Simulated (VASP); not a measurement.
# CsPbCl3 (Pm-3m) in VASP: a series of runs, part 2 of 2

VASP 6.6.1. Earlier steps stand in the parts before.

**3. Single point, PBEsol**

This run uses another cell than the first one, of 42.10 Å³/atom.

INCAR reads:

```
SYSTEM = CsPbCl3
PREC     = Accurate       ! precision mode
ENCUT    = 500            ! plane-wave cutoff, eV
EDIFF    = 1E-6           ! SCF threshold, eV
ISMEAR   = 0              ! smearing method
SIGMA    = 0.05           ! smearing width, eV
LREAL    = .FALSE.        ! projectors in reciprocal space
LASPH    = .TRUE.         ! aspherical terms in the spheres
NELM     = 120            ! most SCF steps
ALGO     = Normal         ! electronic algorithm
ISIF     = 2              ! what is computed and relaxed
LWAVE    = .FALSE.        ! write WAVECAR
LCHARG   = .FALSE.        ! write CHGCAR
GGA      = PS             ! functional
NBANDS   = 30             ! bands
GGA_COMPAT= .FALSE.
```

KPOINTS reads:

```
Automatic mesh
0
G
  4 4 4
  0 0 0
```

POSCAR reads:

```
CsPbCl3
1.0
    5.9485881681      0.0000000000      0.0000000000
    0.0000000000      5.9485881681      0.0000000000
    0.0000000000      0.0000000000      5.9485881681
Cs Pb Cl
1 1 3
Direct
    0.0000000000      0.0000000000      0.0000000000
    0.5000000000      0.5000000000      0.5000000000
    0.5000000000      0.5000000000      0.0000000000
    0.5000000000      0.0000000000      0.5000000000
    0.0000000000      0.5000000000      0.5000000000
```

Potentials or basis: VASP PAW PBE potentials, release 64 (Cs_sv, Pb_d, Cl).

The run is started by

```console
$ cat potpaw_PBE.64/Cs_sv/POTCAR potpaw_PBE.64/Pb_d/POTCAR potpaw_PBE.64/Cl/POTCAR > POTCAR
$ mpirun -np 1 vasp_std > vasp.out
```

OUTCAR:

```text
SYSTEM = CsPbCl3
   PREC = Accurate
   ENCUT = 500
   EDIFF = 1E-6
   ISMEAR = 0
   LREAL = .FALSE.
   LASPH = .TRUE.
   NELM = 120
   ISIF = 2
   GGA = PS

 ion  position               nearest neighbor table
   1  0.000  0.000  0.000-
   2  0.500  0.500  0.500-   3 2.97   4 2.97   5 2.97   3 2.97   4 2.97   5 2.97
   3  0.500  0.500  0.000-   2 2.97   2 2.97
   4  0.500  0.000  0.500-   2 2.97   2 2.97
   5  0.000  0.500  0.500-   2 2.97   2 2.97

  LATTYP: Found a simple cubic cell.
 ALAT       =     5.9485881681

  Lattice vectors:

 A1 = (   5.9485881681,   0.0000000000,   0.0000000000)
 A2 = (   0.0000000000,   5.9485881681,   0.0000000000)
 A3 = (   0.0000000000,   0.0000000000,   5.9485881681)

Analysis of symmetry for initial positions (statically):
=====================================================================
 Subroutine PRICEL returns:
 Original cell was already a primitive cell.

 Routine SETGRP: Setting up the symmetry group for a
 simple cubic supercell.

 Subroutine GETGRP returns: Found 48 space group operations
 (whereof 48 operations were pure point group operations)
 out of a pool of 48 trial point group operations.

The static configuration has the point symmetry O_h .

Analysis of symmetry for dynamics (positions and initial velocities):
=====================================================================
 Subroutine PRICEL returns:
 Original cell was already a primitive cell.

 Routine SETGRP: Setting up the symmetry group for a
 simple cubic supercell.

 Subroutine GETGRP returns: Found 48 space group operations
 (whereof 48 operations were pure point group operations)
 out of a pool of 48 trial point group operations.

The dynamic configuration has the point symmetry O_h .

 Subroutine INISYM returns: Found 48 space group operations
 (whereof 48 operations are pure point group operations),
 and found     1 'primitive' translations

----------------------------------------------------------------------------------------

                                     Primitive cell

  volume of cell :     210.4950

  direct lattice vectors                    reciprocal lattice vectors
     5.948588168  0.000000000  0.000000000     0.168107116  0.000000000  0.000000000
     0.000000000  5.948588168  0.000000000     0.000000000  0.168107116  0.000000000
     0.000000000  0.000000000  5.948588168     0.000000000  0.000000000  0.168107116

  length of vectors
     5.948588168  5.948588168  5.948588168     0.168107116  0.168107116  0.168107116

  position of ions in fractional coordinates (direct lattice)
     0.000000000  0.000000000  0.000000000
     0.500000000  0.500000000  0.500000000
     0.500000000  0.500000000  0.000000000
     0.500000000  0.000000000  0.500000000
     0.000000000  0.500000000  0.500000000

  ion indices of the primitive-cell ions
   primitive index   ion index
                 1           1
                 2           2
                 3           3
                 4           4
                 5           5

[... 21 lines left out ...]
 Subroutine IBZKPT returns following result:
 ===========================================

 Found     10 irreducible k-points:

 Following reciprocal coordinates:
            Coordinates               Weight
  0.000000  0.000000  0.000000      1.000000
  0.250000  0.000000  0.000000      6.000000
  0.500000  0.000000  0.000000      3.000000
  0.250000  0.250000  0.000000     12.000000
  0.500000  0.250000  0.000000     12.000000
  0.500000  0.500000  0.000000      3.000000
  0.250000  0.250000  0.250000      8.000000
  0.500000  0.250000  0.250000     12.000000
  0.500000  0.500000  0.250000      6.000000
  0.500000  0.500000  0.500000      1.000000
   k-points           NKPTS =     10   k-points in BZ     NKDIM =     10   number of bands    NBANDS=     30
   number of dos      NEDOS =    301   number of ions     NIONS =      5
   total plane-waves  NPLWV = 110592
   dimension x,y,z NGX =    48 NGY =   48 NGZ =   48
   dimension x,y,z NGXF=    96 NGYF=   96 NGZF=   96
   ions per type =               1   1   3
   NGX,Y,Z   is equivalent  to a cutoff of  13.41, 13.41, 13.41 a.u.
   NGXF,Y,Z  is equivalent  to a cutoff of  26.83, 26.83, 26.83 a.u.
 SYSTEM =  CsPbCl3
   PREC   = accura    normal or accurate (medium, high low for compatibility)
   ISTART =      0    job   : 0-new  1-cont  2-samecut
   ICHARG =      2    charge: 1-file 2-atom 10-const
   ISPIN  =      1    spin polarized calculation?
   LNONCOLLINEAR =      F non collinear calculations
   LSORBIT =      F    spin-orbit coupling
   LASPH  =      T    aspherical Exc in radial PAW
   ENCUT  =  500.0 eV  36.75 Ry    6.06 a.u.  10.85 10.85 10.85*2*pi/ulx,y,z
   NELM   =    120;   NELMIN=  2; NELMDL= -5     # of ELM steps
   EDIFF  = 0.1E-05   stopping-criterion for ELM
   LREAL  =      F    real-space projection
   EDIFFG = 0.1E-04   stopping-criterion for IOM
   NSW    =      0    number of steps for IOM
   IBRION =     -1    ionic relax: 0-MD 1-quasi-New 2-CG
   NFREE  =      0    steps in history (QN), initial steepest desc. (CG)
   ISIF   =      2    stress and relaxation
   ISYM   =      2    0-nonsym 1-usesym 2-fastsym
   POTIM  = 0.5000    time-step for ionic-motion
   TEBEG  =    0.0;   TEEND  =   0.0 temperature during run
   PSTRESS=    0.0 pullay stress
   NELECT =      44.0000    total number of electrons
   NUPDOWN=      -1.0000    fix difference up-down
   EMIN   =  10.00;   EMAX   =-10.00  energy-range for DOS
   EFERMI =   0.00;   METHOD = LEGACY
   ISMEAR =     0;   SIGMA  =   0.05  broadening in eV -4-tet -1-fermi 0-gaus
   EFERMI_NEDOS =   21; number of points for ismear=-14 and -15
   IALGO  =     38    algorithm
   IMIX   =      4    mixing-type and parameters
     AMIX     =   0.40;   BMIX     =  1.00
     AMIX_MAG =   1.60;   BMIX_MAG =  1.00
  volume/ion in A,a.u.               =      42.10       284.10
  Fermi-wavevector in a.u.,A,eV,Ry     =   0.971580  1.836020 12.843456  0.943967
  Thomas-Fermi vector in A             =   2.101808
   LORBIT       =      0    0 simple, 1 ext, 2 COOP (PROOUT), +10 PAW based schemes
   GGA     = PS    functional components
   LHFCALC =     F    Hartree Fock is set to
   AEXX    =    0.0000 exact exchange contribution
   IVDW    =     0    specifies the selected vdW correction
   LEPSILON=     F    determine dielectric tensor
   LRPA    =     F    only Hartree local field effects (RPA)
 non-spin polarized calculation
 Gauss-broadening in eV      SIGMA  =   0.05
  energy-cutoff  :      500.00
  volume of cell :      210.49
 maximum number of plane-waves:      5400
 NGX is ok and might be reduce to    48
   NGX = 21   NGY = 21   NGZ = 21

 number of electron      43.9999987 magnetization

 Free energy of the ion-electron system (eV)
  ---------------------------------------------------
  ext. energy  EPLUGINS =         0.00000000
  ---------------------------------------------------
  free energy    TOTEN  =       -18.02577421 eV

  energy without entropy =      -18.02577421  energy(sigma->0) =      -18.02577421

 E-fermi :   0.0025     XC(G=0):  -7.2305

 val. band max:       -0.2821019544   @ k =   0.5000   0.5000   0.5000
 cond. band min:       2.1213564124   @ k =   0.5000   0.5000   0.5000
 fundamental gap:      2.4034583669
 Fermi energy:         0.0024608569

 k-point     1 :       0.0000    0.0000    0.0000
  band No.  band energies     occupation
      1     -20.8900      2.00000
      2     -16.4453      2.00000
      3     -16.4453      2.00000
      4     -16.3692      2.00000
      5     -16.3692      2.00000
      6     -16.3692      2.00000
[... 319 lines left out ...]
     29       6.0125      0.00000
     30       7.1199      0.00000

------------------------ aborting loop because EDIFF is reached ----------------------------------------

  FORCE on cell =-STRESS in cart. coord.  units (eV):
  Direction    XX          YY          ZZ          XY          YZ          ZX
  --------------------------------------------------------------------------------------
  -------------------------------------------------------------------------------------
  Total       -3.7514263     -3.7514263     -3.7514263      0.0000000      0.0000000     -0.0000000
  in kB      -28.5538908    -28.5538908    -28.5538908      0.0000000      0.0000000     -0.0000000
  external PRESSURE =     -28.5538908 kB  Pullay stress =       0.0000000 kB

 VOLUME and BASIS-vectors are now :
 -----------------------------------------------------------------------------
  energy-cutoff  :      500.00
  volume of cell :      210.49
      direct lattice vectors                 reciprocal lattice vectors
     5.948588168  0.000000000  0.000000000     0.168107116  0.000000000  0.000000000
     0.000000000  5.948588168  0.000000000     0.000000000  0.168107116  0.000000000
     0.000000000  0.000000000  5.948588168     0.000000000  0.000000000  0.168107116

 POSITION                                       TOTAL-FORCE (eV/Angst)
 -----------------------------------------------------------------------------------
      0.00000      0.00000      0.00000         0.000000      0.000000      0.000000
      2.97429      2.97429      2.97429         0.000000      0.000000      0.000000
      2.97429      2.97429      0.00000         0.000000      0.000000      0.000000
      2.97429      0.00000      2.97429         0.000000      0.000000      0.000000
      0.00000      2.97429      2.97429         0.000000      0.000000      0.000000
 -----------------------------------------------------------------------------------
    total drift:                                0.000000     -0.000000     -0.000000

  FREE ENERGIE OF THE ION-ELECTRON SYSTEM (eV)
  ---------------------------------------------------
  free  energy   TOTEN  =       -18.0257742060 eV

  energy  without entropy=      -18.0257742060  energy(sigma->0) =      -18.02577421
```

Wall time 97 s (1 thread of Intel Xeon 8481C, shared host); peak memory 0.34 GiB.

Results:

* Free energy: -18.0258 eV
* Pressure: -2.9 GPa
* Band gap on the k mesh: 2.40 eV

Caveat: the PAW data sets were made with another functional, which shifts forces and pressure a little; spin-orbit coupling is left out, which moves the levels of the heavy elements. A k mesh can miss the band edges.
